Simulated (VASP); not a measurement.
# SnTe (F-43m) in VASP: notebook

SnTe is run at these levels: PBEsol; tasks: relaxation of cell and atoms, single point.

All numbers are computed with VASP 6.6.1; they aren't measurements. Logs are shortened: lines on timing, memory, paths and dates and some standing lists are left out, and cuts for length are marked.

## 1. The cell of the first run

The structure is cubic, space group F-43m (No. 216). The conventional cell has a = 7.222 Å, b = 7.222 Å, c = 7.222 Å, α = 90.00°, β = 90.00°, γ = 90.00°. Within 4.1 Å of Sn (site symmetry -43m) lie 4 Te at 3.13 Å. Within 4.1 Å of Te (site symmetry -43m) lie 4 Sn at 3.13 Å.

## 2. Relaxation of cell and atoms, PBEsol, target pressure 8 GPa, at which the enthalpy is minimised

File INCAR:

```
SYSTEM = SnTe
PREC = Accurate
ENCUT = 500
EDIFF = 1E-7
ISMEAR = -1
SIGMA = 0.05
LREAL = .FALSE.
LASPH = .TRUE.
NELM = 120
ALGO = Normal
ISIF = 3
LWAVE = .FALSE.
LCHARG = .FALSE.
GGA = PS
IBRION = 2
NSW = 60
EDIFFG = -0.005
PSTRESS = 80.0
GGA_COMPAT = .FALSE.
NELMIN = 4
```

File KPOINTS:

```
Automatic mesh
0
G
  6 6 6
  0 0 0
```

File POSCAR:

```
SnTe
1.0
    0.0000000000      3.6111460000      3.6111460000
    3.6111460000      0.0000000000      3.6111460000
    3.6111460000      3.6111460000      0.0000000000
Sn Te
1 1
Direct
    0.0000000000      0.0000000000      0.0000000000
    0.7500000000      0.7500000000      0.7500000000
```

Potentials or basis: VASP PAW PBE potentials, release 64 (Sn_d, Te).

Command:

```console
$ cat potpaw_PBE.64/Sn_d/POTCAR potpaw_PBE.64/Te/POTCAR > POTCAR
$ mpirun -np 1 vasp_std > vasp.out
```

OUTCAR:

```text
SYSTEM = SnTe
   PREC = Accurate
   ENCUT = 500
   EDIFF = 1E-7
   ISMEAR = -1
   LREAL = .FALSE.
   LASPH = .TRUE.
   NELM = 120
   ISIF = 3
   GGA = PS
   IBRION = 2
   NSW = 60
   EDIFFG = -0.005
   PSTRESS = 80.0
   NELMIN = 4

 ion  position               nearest neighbor table
   1  0.000  0.000  0.000-   2 3.13   2 3.13   2 3.13   2 3.13
   2  0.750  0.750  0.750-   1 3.13   1 3.13   1 3.13   1 3.13

  LATTYP: Found a face centered cubic cell.
 ALAT       =     7.2222920000

  Lattice vectors:

 A1 = (   0.0000000000,   3.6111460000,   3.6111460000)
 A2 = (   3.6111460000,   0.0000000000,   3.6111460000)
 A3 = (   3.6111460000,   3.6111460000,   0.0000000000)

Analysis of symmetry for initial positions (statically):
=====================================================================
 Subroutine PRICEL returns:
 Original cell was already a primitive cell.

 Routine SETGRP: Setting up the symmetry group for a
 face centered cubic supercell.

 Subroutine GETGRP returns: Found 24 space group operations
 (whereof 24 operations were pure point group operations)
 out of a pool of 48 trial point group operations.

The static configuration has the point symmetry T_d .

Analysis of symmetry for dynamics (positions and initial velocities):
=====================================================================
 Subroutine PRICEL returns:
 Original cell was already a primitive cell.

 Routine SETGRP: Setting up the symmetry group for a
 face centered cubic supercell.

 Subroutine GETGRP returns: Found 24 space group operations
 (whereof 24 operations were pure point group operations)
 out of a pool of 48 trial point group operations.

The dynamic configuration has the point symmetry T_d .

 Subroutine INISYM returns: Found 24 space group operations
 (whereof 24 operations are pure point group operations),
 and found     1 'primitive' translations

----------------------------------------------------------------------------------------

                                     Primitive cell

  volume of cell :      94.1814

  direct lattice vectors                    reciprocal lattice vectors
     0.000000000  3.611146000  3.611146000    -0.138460201  0.138460201  0.138460201
     3.611146000  0.000000000  3.611146000     0.138460201 -0.138460201  0.138460201
     3.611146000  3.611146000  0.000000000     0.138460201  0.138460201 -0.138460201

  length of vectors
     5.106931649  5.106931649  5.106931649     0.239820102  0.239820102  0.239820102

[... 84 lines left out ...]
   EMIN   =  10.00;   EMAX   =-10.00  energy-range for DOS
   EFERMI =   0.00;   METHOD = LEGACY
   ISMEAR =    -1;   SIGMA  =   0.05  broadening in eV -4-tet -1-fermi 0-gaus
   EFERMI_NEDOS =   21; number of points for ismear=-14 and -15
   IALGO  =     38    algorithm
   IMIX   =      4    mixing-type and parameters
     AMIX     =   0.40;   BMIX     =  1.00
     AMIX_MAG =   1.60;   BMIX_MAG =  1.00
  volume/ion in A,a.u.               =      47.09       317.78
  Fermi-wavevector in a.u.,A,eV,Ry     =   0.976704  1.845704 12.979296  0.953951
  Thomas-Fermi vector in A             =   2.107344
   LORBIT       =      0    0 simple, 1 ext, 2 COOP (PROOUT), +10 PAW based schemes
   GGA     = PS    functional components
   LHFCALC =     F    Hartree Fock is set to
   AEXX    =    0.0000 exact exchange contribution
   IVDW    =     0    specifies the selected vdW correction
   LEPSILON=     F    determine dielectric tensor
   LRPA    =     F    only Hartree local field effects (RPA)
 conjugate gradient relaxation of ions
 non-spin polarized calculation
  energy-cutoff  :      500.00
  volume of cell :       94.18
 maximum number of plane-waves:      2421
 NGX is ok and might be reduce to    40

--------------------------------------- Ionic step        1  -------------------------------------------

 number of electron      19.9999999 magnetization

 Free energy of the ion-electron system (eV)
  ---------------------------------------------------
  ext. energy  EPLUGINS =         0.00000000
  ---------------------------------------------------
  free energy    TOTEN  =        -7.60239315 eV

  energy without entropy =       -7.60033568  energy(sigma->0) =       -7.60136441

------------------------ aborting loop because EDIFF is reached ----------------------------------------

  FORCE on cell =-STRESS in cart. coord.  units (eV):
  Direction    XX          YY          ZZ          XY          YZ          ZX
  --------------------------------------------------------------------------------------
  -------------------------------------------------------------------------------------
  Total       -0.8092009     -0.8092009     -0.8092009      0.0000000      0.0000000      0.0000000
  in kB      -13.7658109    -13.7658109    -13.7658109      0.0000000      0.0000000      0.0000000
  external PRESSURE =     -93.7658109 kB  Pullay stress =      80.0000000 kB
[... 25 lines left out ...]
--------------------------------------- Ionic step        2  -------------------------------------------

 number of electron      20.0000002 magnetization

 E-fermi :   7.6195     XC(G=0):  -9.5188

 val. band max:        7.5927077669   @ k =  -0.3333   0.3333   0.1667
 cond. band min:       7.6341588456   @ k =  -0.3333   0.5000   0.1667
 fundamental gap:      0.0414510788
 Fermi energy:         7.6195194545

 k-point     1 :       0.0000    0.0000    0.0000
  band No.  band energies     occupation
      1     -14.6457      2.00000
      2     -14.6457      2.00000
      3     -14.6457      2.00000
      4     -14.5794      2.00000
      5     -14.5794      2.00000
      6      -6.9221      2.00000
      7       3.8829      2.00000
      8       4.5384      2.00000
      9       4.5384      2.00000
     10       4.5384      2.00000
     11       8.0280      0.00057
     12       8.0280      0.00057
     13       8.0280      0.00057
     14      11.3406      0.00000
[... 404 lines left out ...]
--------------------------------------- Ionic step        6  -------------------------------------------

 number of electron      19.9999999 magnetization

 Free energy of the ion-electron system (eV)
  ---------------------------------------------------
  ext. energy  EPLUGINS =         0.00000000
  ---------------------------------------------------
  free energy    TOTEN  =        -7.28625602 eV

  energy without entropy =       -7.27880477  energy(sigma->0) =       -7.28253039

 E-fermi :   5.5438     XC(G=0):  -8.7536

 val. band max:        5.4107187088   @ k =  -0.3333   0.3333   0.1667
 cond. band min:       5.5689212176   @ k =  -0.3333   0.5000   0.1667
 fundamental gap:      0.1582025088
 Fermi energy:         5.5438216150

 k-point     1 :       0.0000    0.0000    0.0000
  band No.  band energies     occupation
      1     -16.2955      2.00000
      2     -16.2955      2.00000
      3     -16.2955      2.00000
      4     -16.2610      2.00000
      5     -16.2610      2.00000
      6      -7.5979      2.00000
      7       1.1807      2.00000
      8       2.9724      2.00000
      9       2.9724      2.00000
     10       2.9724      2.00000
     11       6.2893      0.00000
     12       6.2893      0.00000
     13       6.2893      0.00000
     14       9.4262      0.00000
[... 286 lines left out ...]
  energy  without entropy=       -7.2788047741  energy(sigma->0) =       -7.28253039

  enthalpy is  TOTEN    =        -3.6614572633 eV   P V=        3.6247987517

 reached required accuracy - stopping structural energy minimisation
```

Run time: 1.8 min. Hardware: 1 thread of Intel Xeon 8481C, shared host; peak memory 0.25 GiB.

Results:

* Free energy: -7.2863 eV
* Relaxed volume: 36.30 Å³/atom
* Relaxed cell: a = 4.682 Å, b = 4.682 Å, c = 4.682 Å, α = 60.00°, β = 60.00°, γ = 60.00°
* Space group after relaxing (to 0.1 Å): F-43m (No. 216)
* Energy change on relaxing (the run minimises the enthalpy): +158.1 meV/atom
* Ionic steps: 6
* Pressure after relaxing: 8.0 GPa
* Band gap on the k mesh: zero (bands 10 and 11 overlap by 0.54 eV)

The path:
```
step  energy change (eV)  largest force (eV/Å)  pressure (GPa)  volume (Å³)
   1              0.0000                0.0000           -1.38        94.18
   2              1.2552                0.0000           20.33        61.39
   3              0.3029                0.0000            7.79        72.86
   4              0.3222                0.0000            8.09        72.47
   5              0.3125                0.0000            7.95        72.67
   6              0.3161                0.0000            8.01        72.59
```

Final structure:
```yaml
crystal:
  lattice:
    - [0.00000, 3.31099, 3.31099]
    - [3.31099, 0.00000, 3.31099]
    - [3.31099, 3.31099, 0.00000]
  atoms:
    - { symbol: Sn, position: [0.00000, 0.00000, 0.00000] }
    - { symbol: Te, position: [0.75000, 0.75000, 0.75000] }
```

Caveat: the cell is relaxed towards a set pressure, so the run minimises the enthalpy, not the energy; the volume moved by over 15 % at a fixed basis, so the end points are rough; semilocal functionals underestimate gaps, and a narrow one can read as zero; the PAW data sets were made with another functional, which shifts forces and pressure a little; spin-orbit coupling is left out, which moves the levels of the heavy elements.

## 3. Relaxation of cell and atoms, PBEsol

File INCAR:

```
ALGO     = Normal         # electronic algorithm
EDIFF    = 1E-7           # SCF threshold, eV
EDIFFG   = -0.005         # ionic threshold
ENCUT    = 500            # plane-wave cutoff, eV
GGA      = PS             # functional
GGA_COMPAT= F            
IBRION   = 2              # ionic algorithm
ISIF     = 3              # what is computed and relaxed
ISMEAR   = -1             # smearing method
LASPH    = T              # aspherical terms in the spheres
LCHARG   = F              # write CHGCAR
LREAL    = F              # projectors in reciprocal space
LWAVE    = F              # write WAVECAR
NELM     = 120            # most SCF steps
NELMIN   = 4            
NSW      = 60             # ionic steps
PREC     = Accurate       # precision mode
SIGMA    = 0.05           # smearing width, eV
```

File KPOINTS:

```
k-points
0
Gamma
  6 6 6
```

POSCAR is that of step 2.

Potentials or basis: VASP PAW PBE potentials, release 64 (Sn_d, Te).

Command:

```console
$ cat potpaw_PBE.64/Sn_d/POTCAR potpaw_PBE.64/Te/POTCAR > POTCAR
$ mpirun -np 1 vasp_std > vasp.out
```

Wall time 91 s (1 thread of Intel Xeon 8481C, shared host); peak memory 0.24 GiB.

Results (log left out):

| Item | Value |
| --- | --- |
| Free energy | -7.6263 eV |
| Relaxed volume | 44.43 Å³/atom |
| Relaxed cell | a = 5.009 Å, b = 5.009 Å, c = 5.009 Å, α = 60.00°, β = 60.00°, γ = 60.00° |
| Space group after relaxing (to 0.1 Å) | F-43m (No. 216) |
| Energy gained by relaxing | 12.0 meV/atom |
| Ionic steps | 3 |
| Pressure after relaxing | 0.0 GPa |
| Band gap on the k mesh | 0.08 eV (least direct gap 0.69 eV) |

The path:
| step | energy change (eV) | largest force (eV/Å) | pressure (GPa) | volume (Å³) |
| --- | --- | --- | --- | --- |
| 1 | 0.0000 | 0.0000 | -1.38 | 94.18 |
| 2 | -0.0239 | 0.0000 | 0.02 | 88.77 |
| 3 | -0.0239 | 0.0000 | 0.00 | 88.85 |

Final structure:
```cif
data_structure
_symmetry_space_group_name_H-M 'P 1'
_symmetry_Int_Tables_number 1
_cell_length_a 5.0087
_cell_length_b 5.0087
_cell_length_c 5.0087
_cell_angle_alpha 60.000
_cell_angle_beta 60.000
_cell_angle_gamma 60.000
_cell_volume 88.85
loop_
_atom_site_label
_atom_site_type_symbol
_atom_site_fract_x
_atom_site_fract_y
_atom_site_fract_z
_atom_site_occupancy
Sn1 Sn 0.00000 0.00000 0.00000 1
Te1 Te 0.75000 0.75000 0.75000 1
```

Levels at points of the mesh, in eV from the valence-band top:
| k point | band 6 | band 7 | band 8 | band 9 | band 10 | band 11 | band 12 | band 13 | band 14 |
| --- | --- | --- | --- | --- | --- | --- | --- | --- | --- |
| (0.00, 0.00, 0.00) | -11.74 | -4.93 | -1.94 | -1.94 | -1.94 | 1.07 | 1.07 | 1.07 | 4.08 |
| (0.50, 0.00, 0.00) | -11.12 | -7.05 | -2.52 | -2.52 | -2.02 | 1.91 | 1.91 | 3.72 | 5.64 |
| (0.50, 0.50, 0.00) | -10.87 | -7.44 | -3.24 | -3.24 | -0.61 | 0.08 | 4.22 | 4.22 | 5.54 |

Caveat: the smearing spreads over this small gap; semilocal functionals underestimate gaps, and a narrow one can read as zero; the PAW data sets were made with another functional, which shifts forces and pressure a little; spin-orbit coupling is left out, which moves the levels of the heavy elements. A k mesh can miss the band edges.

(Part 1 of 2 ends here.)

The gap in the log of VASP goes by the Fermi energy; the results here count the filled bands.